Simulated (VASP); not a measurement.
Crystal: TaF.

```
Ta F
1.0
     3.31028    0.00000    0.00000
     0.00000    3.31028    0.00000
     0.00000    0.00000    2.47767
Ta F
1 1
Direct
  0.50000 0.50000 0.10275
  0.00000 0.00000 0.42606
```

The cell was generated, and may not be a known phase.

```yaml
Program: VASP 6.6.1
Task: relaxation of cell and atoms
Functional: PBE
Potentials_or_basis: VASP PAW PBE potentials, release 64 (Ta_pv, F)
Cutoff: 600 eV
k_mesh: 6 × 6 × 8
Occupations: gaussian, width 0.2 eV
Spin: no spin polarisation
```

At the start: pressure 6.6 GPa; volume 13.58 Å³/atom.

Question: How do energy, volume and symmetry change on relaxing?

Answer: Over 15 steps the energy falls by 553.6 meV/atom and the volume is 13.92 Å³/atom (+2.5 %); space group P4mm (No. 99, to 0.1 Å) before, P4/mmm (No. 123, to 0.1 Å).

Step by step:
| step | energy change (eV) | largest force (eV/Å) | pressure (GPa) | volume (Å³) |
| --- | --- | --- | --- | --- |
| 1 | 0.0000 | 1.4226 | 6.64 | 27.15 |
| 2 | -0.3698 | 1.3927 | -4.64 | 29.34 |
| 3 | -0.4971 | 1.1500 | -11.19 | 31.29 |
| 4 | -0.7056 | 0.7625 | -3.41 | 29.52 |
| 5 | -0.7115 | 0.6759 | -1.60 | 29.22 |
| 6 | -0.8292 | 0.7628 | 0.31 | 28.52 |
| 7 | -1.0114 | 0.6058 | 8.85 | 26.33 |
| 8 | -1.0507 | 0.2828 | 4.72 | 26.95 |
| 9 | -1.0516 | 0.2251 | 4.08 | 27.06 |
| 10 | -1.0954 | 0.1609 | 0.64 | 27.69 |
| 11 | -1.1042 | 0.1105 | -1.62 | 28.18 |
| 12 | -1.1043 | 0.1130 | -1.51 | 28.15 |
| 13 | -1.1065 | 0.0912 | -0.29 | 27.92 |
| 14 | -1.1067 | 0.0832 | 0.18 | 27.84 |
| 15 | -1.1071 | 0.0658 | 0.16 | 27.84 |

Final structure:
```cif
data_structure
_symmetry_space_group_name_H-M 'P 1'
_symmetry_Int_Tables_number 1
_cell_length_a 3.2237
_cell_length_b 3.2237
_cell_length_c 2.6790
_cell_angle_alpha 90.000
_cell_angle_beta 90.000
_cell_angle_gamma 90.000
_cell_volume 27.84
loop_
_atom_site_label
_atom_site_type_symbol
_atom_site_fract_x
_atom_site_fract_y
_atom_site_fract_z
_atom_site_occupancy
Ta1 Ta 0.50000 0.50000 0.26082 1
F1 F 0.00000 0.00000 0.26800 1
```

Caveat: the relaxation stopped at a loose force limit of 0.08 eV/Å, so its end isn't a converged minimum.

Cost: the PBE cell relaxation behind this (2 atoms in its input) took 3.3 min on one MPI rank of Intel Xeon 8481C. Launch command: `mpirun -np 1 vasp_std > vasp.out`. The host was shared with other jobs.
